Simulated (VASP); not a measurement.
BaTiO3, 5 atoms in the cell. Symmetry: Pm-3m, No. 221, cubic system. The conventional cell has a = 4.035 Å, b = 4.035 Å, c = 4.035 Å, α = 90.00°, β = 90.00°, γ = 90.00°. Within 3.8 Å of Ba (site symmetry m-3m) lie 12 O at 2.85 Å and 8 Ti at 3.49 Å. Ti (site symmetry m-3m) has 6 O at 2.02 Å within 2.7 Å. O (site symmetry 4/mmm) has 2 Ti at 2.02 Å within 2.7 Å. 

- Program: VASP 6.6.1
- Task: single point
- Functional: PBE
- Dispersion: D3(BJ)
- Potentials or basis: VASP PAW PBE potentials, release 64 (Ba_sv, Ti_sv, O_h)
- Cutoff: 1340 eV
- k mesh: 4 × 4 × 4
- Occupations: gaussian, width 0.1 eV
- Spin: no spin polarisation
- Dipole correction: no
- Further INCAR settings: ALGO = Normal; EDIFF = 1e-06; NBANDS = 28

Potentials or basis: VASP PAW PBE potentials, release 64 (Ba_sv, Ti_sv, O_h).

The run is started by

```sh
$ cat potpaw_PBE.64/Ba_sv/POTCAR potpaw_PBE.64/Ti_sv/POTCAR potpaw_PBE.64/O_h/POTCAR > POTCAR
$ mpirun -np 1 vasp_std > vasp.out
```

Hardware: 1 thread of AMD EPYC 7R13 Processor (Zen 3), on a shared host.

Problem. How long does it take, and how much memory?

Solution. It took 62 s on 1 thread of AMD EPYC 7R13 Processor (Zen 3), on a shared host, peak memory 0.34 GiB. Counts: scf iterations 16, k points 10.
